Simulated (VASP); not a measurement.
## OsPd: single point with LDA

OsPd:

```
CELL_PARAMETERS angstrom
3.04335 0.01432 0.01445
-0.01437 3.04335 0.01445
-0.01437 -0.01450 3.04335
ATOMIC_POSITIONS crystal
Os 0.00000 0.00000 0.00000
Pd 0.50000 0.50000 0.50000
```

```
Program                : VASP 6.6.1
Task                   : single point
Functional             : LDA
Potentials or basis    : VASP PAW LDA potentials, release 64 (Os, Pd)
Cutoff                 : 600 eV
k mesh                 : 5 × 5 × 5
Occupations            : fermi-dirac, width 0.1334 eV
Spin                   : no spin polarisation
Dipole correction      : no
Further INCAR settings : ALGO = Normal; EDIFF = 1e-06; NBANDS = 16
```

```json
{"Pressure": "0.3 GPa", "Band gap on the k mesh": "zero (bands 9 and 10 overlap by 2.12 eV)"}
```

Levels at points of the mesh, in eV from the Fermi level:
| k point | band 6 | band 7 | band 8 | band 9 | band 10 | band 11 | band 12 | band 13 |
| --- | --- | --- | --- | --- | --- | --- | --- | --- |
| (0.00, 0.00, 0.00) | -3.64 | -0.68 | -0.68 | 1.54 | 1.54 | 1.54 | 8.70 | 8.70 |

It took 7.5 s on 1 thread of Intel Xeon 8481C, with other jobs on the host, peak memory 0.13 GiB.

Caveat: the k points lie up to 0.41 Å⁻¹ apart, too coarse for converged energies and pressures of a metal; spin-orbit coupling is left out, which moves the levels of the heavy elements.
